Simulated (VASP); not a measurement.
# FeSbF3 (Cmcm) in VASP: single point with PBE

Aim: the single point of FeSbF3 with PBE.

Program: VASP 6.6.1. These are calculated values, not measurements. Logs are shortened: lines on timing, memory, paths and dates and some standing lists are left out, and cuts for length are marked.

## Step 1: The cell of the first run

Symmetry: Cmcm, No. 63, orthorhombic system. Conventional cell: a = 3.266 Å, b = 10.627 Å, c = 7.764 Å, α = 90.00°, β = 90.00°, γ = 90.00°. Within 3.1 Å of Sb (site symmetry m2m) lie 8 F at 2.37 to 2.69 Å. Within 2.8 Å of Fe (site symmetry 2/m) lie 6 F at 2.14 to 2.17 Å. F (site symmetry m2m) has 2 Fe at 2.14 Å and 2 Sb at 2.37 Å within 2.8 Å. F (site symmetry m) has 2 Fe at 2.17 Å and 3 Sb at 2.60 to 2.69 Å and 11 F at 2.85 to 3.41 Å within 3.5 Å.

## Step 2: Single point, PBE

INCAR reads:

```
PREC = Accurate
ENCUT = 520
EDIFF = 1E-6
ISMEAR = -1
SIGMA = 0.1
LREAL = F
LASPH = T
NELM = 80
ALGO = Normal
ISIF = 2
LWAVE = F
LCHARG = T
GGA = PE
LELF = T
LVHAR = T
NBANDS = 45
```

KPOINTS reads:

```
Automatic mesh
0
Gamma
  9 9 4
```

POSCAR reads:

```
FeSbF3
1.0
    3.2662010000      0.0000000000      0.0000000000
    1.6331010000     -5.3133260000      0.0000000000
    0.0000000000      0.0000000000     -7.7641170000
Sb Fe F
2 2 6
Direct
    0.7457000000      0.5086000000      0.7500000000
    0.2543000000      0.4914000000      0.2500000000
    0.0000000000      0.0000000000      0.0000000000
    0.0000000000      0.0000000000      0.5000000000
    0.0842000000      0.8316000000      0.7500000000
    0.9158000000      0.1684000000      0.2500000000
    0.6278000000      0.7444000000      0.0563000000
    0.3722000000      0.2556000000      0.5563000000
    0.3722000000      0.2556000000      0.9437000000
    0.6278000000      0.7444000000      0.4437000000
```

Potentials or basis: VASP PAW PBE potentials, release 64 (Sb, Fe, F).

On the command line:

```console
> cat potpaw_PBE.64/Sb/POTCAR potpaw_PBE.64/Fe/POTCAR potpaw_PBE.64/F/POTCAR > POTCAR
> mpirun -np 1 vasp_std > vasp.out
```

OUTCAR:

```text
PREC = Accurate
   ENCUT = 520
   EDIFF = 1E-6
   ISMEAR = -1
   LREAL = F
   LASPH = T
   NELM = 80
   ISIF = 2
   GGA = PE

 ion  position               nearest neighbor table
   1  0.746  0.509  0.750-   5 2.37   5 2.37   8 2.60   9 2.60   9 2.60   8 2.60  10 2.69   7 2.69
                             4 3.33   3 3.33
   2  0.254  0.491  0.250-   6 2.37   6 2.37   7 2.60  10 2.60   7 2.60  10 2.60   9 2.69   8 2.69
                             4 3.33   3 3.33
   3  0.000  0.000  0.000-   5 2.14   6 2.14   7 2.17   9 2.17   9 2.17   7 2.17   2 3.33   1 3.33

   4  0.000  0.000  0.500-   5 2.14   6 2.14  10 2.17   8 2.17  10 2.17   8 2.17   2 3.33   1 3.33

   5  0.084  0.832  0.750-   3 2.14   4 2.14   1 2.37   1 2.37
   6  0.916  0.168  0.250-   3 2.14   4 2.14   2 2.37   2 2.37
   7  0.628  0.744  0.056-   3 2.17   3 2.17   2 2.60   2 2.60   1 2.69
   8  0.372  0.256  0.556-   4 2.17   4 2.17   1 2.60   1 2.60   2 2.69
   9  0.372  0.256  0.944-   3 2.17   3 2.17   1 2.60   1 2.60   2 2.69
  10  0.628  0.744  0.444-   4 2.17   4 2.17   2 2.60   2 2.60   1 2.69

  LATTYP: Found a base centered orthorhombic cell.
 ALAT       =     3.2662010000
 B/A-ratio  =     3.2535205274
 C/A-ratio  =     2.3771093696

  Lattice vectors:

 A1 = (   1.6331000000,   5.3133260000,   0.0000000000)
 A2 = (   1.6331010000,  -5.3133260000,   0.0000000000)
 A3 = (   0.0000000000,   0.0000000000,  -7.7641170000)

Analysis of symmetry for initial positions (statically):
=====================================================================
 Subroutine PRICEL returns:
 Original cell was already a primitive cell.

 Routine SETGRP: Setting up the symmetry group for a
 base centered orthorhombic supercell.

 Subroutine GETGRP returns: Found  8 space group operations
 (whereof  4 operations were pure point group operations)
 out of a pool of  8 trial point group operations.

The static configuration has the point symmetry C_2h.
 The point group associated with its full space group is D_2h.

Analysis of symmetry for dynamics (positions and initial velocities):
=====================================================================
 Subroutine PRICEL returns:
 Original cell was already a primitive cell.

 Routine SETGRP: Setting up the symmetry group for a
 base centered orthorhombic supercell.

 Subroutine GETGRP returns: Found  8 space group operations
 (whereof  4 operations were pure point group operations)
 out of a pool of  8 trial point group operations.

The dynamic configuration has the point symmetry C_2h.
 The point group associated with its full space group is D_2h.

 Subroutine INISYM returns: Found  8 space group operations
 (whereof  4 operations are pure point group operations),
 and found     1 'primitive' translations

----------------------------------------------------------------------------------------

                                     Primitive cell

  volume of cell :     134.7415

  direct lattice vectors                    reciprocal lattice vectors
     3.266201000  0.000000000  0.000000000     0.306166093  0.094103045  0.000000000
     1.633101000 -5.313326000  0.000000000     0.000000000 -0.188206031  0.000000000
     0.000000000  0.000000000 -7.764117000     0.000000000  0.000000000 -0.128797647

  length of vectors
     3.266201000  5.558637608  7.764117000     0.320301514  0.188206031  0.128797647

  position of ions in fractional coordinates (direct lattice)
     0.745700000  0.508600000  0.750000000
     0.254300000  0.491400000  0.250000000
     0.000000000  0.000000000  0.000000000
     0.000000000  0.000000000  0.500000000
     0.084200000  0.831600000  0.750000000
     0.915800000  0.168400000  0.250000000
     0.627800000  0.744400000  0.056300000
     0.372200000  0.255600000  0.556300000
     0.372200000  0.255600000  0.943700000
     0.627800000  0.744400000  0.443700000

  ion indices of the primitive-cell ions
   primitive index   ion index
                 1           1
                 2           2
                 3           3
                 4           4
                 5           5
                 6           6
                 7           7
                 8           8
                 9           9
                10          10

----------------------------------------------------------------------------------------

 KPOINTS: Automatic mesh

Automatic generation of k-mesh.
 Grid dimensions read from file:
 generate k-points for:    9    9    4

 Generating k-lattice:

  Cartesian coordinates                     Fractional coordinates (reciprocal lattice)
     0.034018455  0.010455894  0.000000000     0.111111111 -0.000000000  0.000000000
     0.000000000 -0.020911781  0.000000000     0.000000000  0.111111111  0.000000000
     0.000000000  0.000000000 -0.032199412     0.000000000  0.000000000  0.250000000

  Length of vectors
     0.035589057  0.020911781  0.032199412

  Shift w.r.t. Gamma in fractional coordinates (k-lattice)
     0.000000000  0.000000000  0.000000000

 Subroutine IBZKPT returns following result:
 ===========================================

 Found     75 irreducible k-points:

 Following reciprocal coordinates:
            Coordinates               Weight
  0.000000  0.000000  0.000000      1.000000
  0.111111 -0.000000  0.000000      4.000000
  0.222222  0.000000  0.000000      4.000000
  0.333333 -0.000000  0.000000      4.000000
  0.444444  0.000000  0.000000      4.000000
  0.000000  0.111111  0.000000      2.000000
[... 16 lines left out ...]
 -0.111111  0.333333  0.000000      4.000000
  0.000000  0.444444  0.000000      2.000000
 [... further k-points ...]
   k-points           NKPTS =     75   k-points in BZ     NKDIM =     75   number of bands    NBANDS=     45
   number of dos      NEDOS =    301   number of ions     NIONS =     10
   total plane-waves  NPLWV =  60480
   dimension x,y,z NGX =    24 NGY =   42 NGZ =   60
   dimension x,y,z NGXF=    48 NGYF=   84 NGZF=  120
   ions per type =               2   2   6
   NGX,Y,Z   is equivalent  to a cutoff of  12.22, 12.56, 12.85 a.u.
   NGXF,Y,Z  is equivalent  to a cutoff of  24.43, 25.12, 25.69 a.u.
 SYSTEM =  unknown system
   PREC   = accura    normal or accurate (medium, high low for compatibility)
   ISTART =      0    job   : 0-new  1-cont  2-samecut
   ICHARG =      2    charge: 1-file 2-atom 10-const
   ISPIN  =      1    spin polarized calculation?
   LNONCOLLINEAR =      F non collinear calculations
   LSORBIT =      F    spin-orbit coupling
   LASPH  =      T    aspherical Exc in radial PAW
   ENCUT  =  520.0 eV  38.22 Ry    6.18 a.u.   6.07 10.34 14.44*2*pi/ulx,y,z
   NELM   =     80;   NELMIN=  2; NELMDL= -5     # of ELM steps
   EDIFF  = 0.1E-05   stopping-criterion for ELM
   LREAL  =      F    real-space projection
   EDIFFG = 0.1E-04   stopping-criterion for IOM
   NSW    =      0    number of steps for IOM
   IBRION =     -1    ionic relax: 0-MD 1-quasi-New 2-CG
   NFREE  =      0    steps in history (QN), initial steepest desc. (CG)
   ISIF   =      2    stress and relaxation
   ISYM   =      2    0-nonsym 1-usesym 2-fastsym
   POTIM  = 0.5000    time-step for ionic-motion
   TEBEG  =    0.0;   TEEND  =   0.0 temperature during run
   PSTRESS=    0.0 pullay stress
   NELECT =      68.0000    total number of electrons
   NUPDOWN=      -1.0000    fix difference up-down
   EMIN   =  10.00;   EMAX   =-10.00  energy-range for DOS
   EFERMI =   0.00;   METHOD = LEGACY
   ISMEAR =    -1;   SIGMA  =   0.10  broadening in eV -4-tet -1-fermi 0-gaus
   EFERMI_NEDOS =   21; number of points for ismear=-14 and -15
   IALGO  =     38    algorithm
   IMIX   =      4    mixing-type and parameters
     AMIX     =   0.40;   BMIX     =  1.00
     AMIX_MAG =   1.60;   BMIX_MAG =  1.00
  volume/ion in A,a.u.               =      13.47        90.93
  Fermi-wavevector in a.u.,A,eV,Ry     =   1.303399  2.463067 23.114237  1.698848
  Thomas-Fermi vector in A             =   2.434403
   LORBIT       =      0    0 simple, 1 ext, 2 COOP (PROOUT), +10 PAW based schemes
   GGA     = PE    functional components
   LHFCALC =     F    Hartree Fock is set to
   AEXX    =    0.0000 exact exchange contribution
   IVDW    =     0    specifies the selected vdW correction
   LEPSILON=     F    determine dielectric tensor
   LRPA    =     F    only Hartree local field effects (RPA)
 non-spin polarized calculation
  energy-cutoff  :      520.00
  volume of cell :      134.74
 maximum number of plane-waves:      3652
   NGX = 13   NGY = 21   NGZ = 29

 number of electron      67.9999989 magnetization

 Free energy of the ion-electron system (eV)
  ---------------------------------------------------
  ext. energy  EPLUGINS =         0.00000000
  ---------------------------------------------------
  free energy    TOTEN  =       -44.47639420 eV

  energy without entropy =      -44.15991259  energy(sigma->0) =      -44.31815339

 E-fermi :   5.9888     XC(G=0): -10.5754

 val. band max:        5.9847893381   @ k =   0.1111  -0.0000   0.2500
 cond. band min:       5.9907079034   @ k =  -0.2222   0.3333   0.2500
 fundamental gap:      0.0059185653
 Fermi energy:         5.9887918394

 k-point     1 :       0.0000    0.0000    0.0000
  band No.  band energies     occupation
      1     -19.8087      2.00000
      2     -19.6814      2.00000
      3     -19.0693      2.00000
      4     -19.0589      2.00000
      5     -18.8887      2.00000
      6     -18.7980      2.00000
[... 37 lines left out ...]
     44      11.1048      0.00000
     45      11.7652      0.00000

 k-point     2 :       0.1111   -0.0000    0.0000
  band No.  band energies     occupation
      1     -19.7865      2.00000
      2     -19.6683      2.00000
      3     -19.0581      2.00000
      4     -19.0399      2.00000
      5     -18.8877      2.00000
      6     -18.7985      2.00000
[... 1048 lines left out ...]
 k-point    24 :       0.0000    0.4444    0.0000
  band No.  band energies     occupation
      1     -19.7604      2.00000
      2     -19.6983      2.00000
      3     -19.0162      2.00000
      4     -18.9796      2.00000
      5     -18.9628      2.00000
      6     -18.8967      2.00000
[... 37 lines left out ...]
     44      11.4458      0.00000
     45      12.3227      0.00000

 [... further k-points ...]

------------------------ aborting loop because EDIFF is reached ----------------------------------------

  FORCE on cell =-STRESS in cart. coord.  units (eV):
  Direction    XX          YY          ZZ          XY          YZ          ZX
  --------------------------------------------------------------------------------------
  -------------------------------------------------------------------------------------
  Total        2.3238648      4.4803317     -0.1340055     -0.0000004     -0.0000000      0.0000000
  in kB       27.6324888     53.2744909     -1.5934260     -0.0000050     -0.0000000      0.0000000
  external PRESSURE =      26.4378513 kB  Pullay stress =       0.0000000 kB

 VOLUME and BASIS-vectors are now :
 -----------------------------------------------------------------------------
  energy-cutoff  :      520.00
  volume of cell :      134.74
      direct lattice vectors                 reciprocal lattice vectors
     3.266201000  0.000000000  0.000000000     0.306166093  0.094103045  0.000000000
     1.633101000 -5.313326000  0.000000000     0.000000000 -0.188206031  0.000000000
     0.000000000  0.000000000 -7.764117000     0.000000000  0.000000000 -0.128797647

 POSITION                                       TOTAL-FORCE (eV/Angst)
 -----------------------------------------------------------------------------------
      3.26620     -2.70236     -5.82309        -0.000000      1.120604      0.000000
      1.63310     -2.61097     -1.94103         0.000000     -1.120604     -0.000000
      0.00000      0.00000      0.00000         0.000000     -0.000000      0.000000
      0.00000      0.00000     -3.88206         0.000000     -0.000000      0.000000
      1.63310     -4.41856     -5.82309         0.000000     -1.807350      0.000000
      3.26620     -0.89476     -1.94103        -0.000000      1.807350     -0.000000
      3.26620     -3.95524     -0.43712         0.000000     -1.252558      0.863689
      1.63310     -1.35809     -4.31918        -0.000000      1.252558      0.863689
      1.63310     -1.35809     -7.32700        -0.000000      1.252558     -0.863689
      3.26620     -3.95524     -3.44494         0.000000     -1.252558     -0.863689
 -----------------------------------------------------------------------------------
    total drift:                                0.000000     -0.000000     -0.000000

  FREE ENERGIE OF THE ION-ELECTRON SYSTEM (eV)
  ---------------------------------------------------
  free  energy   TOTEN  =       -44.4763941963 eV

  energy  without entropy=      -44.1599125916  energy(sigma->0) =      -44.31815339
```

It took 5.6 min on 1 thread of Intel Xeon Platinum 8488C (Sapphire Rapids), shared host; peak memory 0.5 GiB.

Results:

```yaml
Free_energy: -44.4764 eV
Pressure: 2.6 GPa
Largest_force: 1.807 eV/Å
Band_gap_on_the_k_mesh: zero (bands 34 and 35 overlap by 0.22 eV)
```

Forces in eV/Å, atoms in the order of the input:
```
Sb   0.000  1.121  0.000
Sb   0.000 -1.121  0.000
Fe   0.000  0.000  0.000
Fe   0.000  0.000  0.000
F    0.000 -1.807  0.000
F    0.000  1.807  0.000
F    0.000 -1.253  0.864
F    0.000  1.253  0.864
F    0.000  1.253 -0.864
F    0.000 -1.253 -0.864
```

Levels at points of the mesh, in eV from the Fermi level:
```csv
k point,band 31,band 32,band 33,band 34,band 35,band 36,band 37,band 38
"(0.00, 0.00, 0.00)",-0.41,-0.35,-0.28,-0.07,0.05,0.38,0.44,1.06
"(0.00, 0.00, 0.50)",-0.37,-0.37,-0.32,-0.32,0.41,0.41,0.44,0.44
```

Caveat: the stress differs along the axes, from -0 to 5 GPa; spin-orbit coupling is left out, which moves the levels of the heavy elements; the run has no spin polarisation; semilocal functionals often make such compounds metallic where correlation or magnetic order opens a gap, which also shifts bond lengths; forces of over 1 eV/Å act on the atoms, so gaps and moduli don't describe the material at rest.
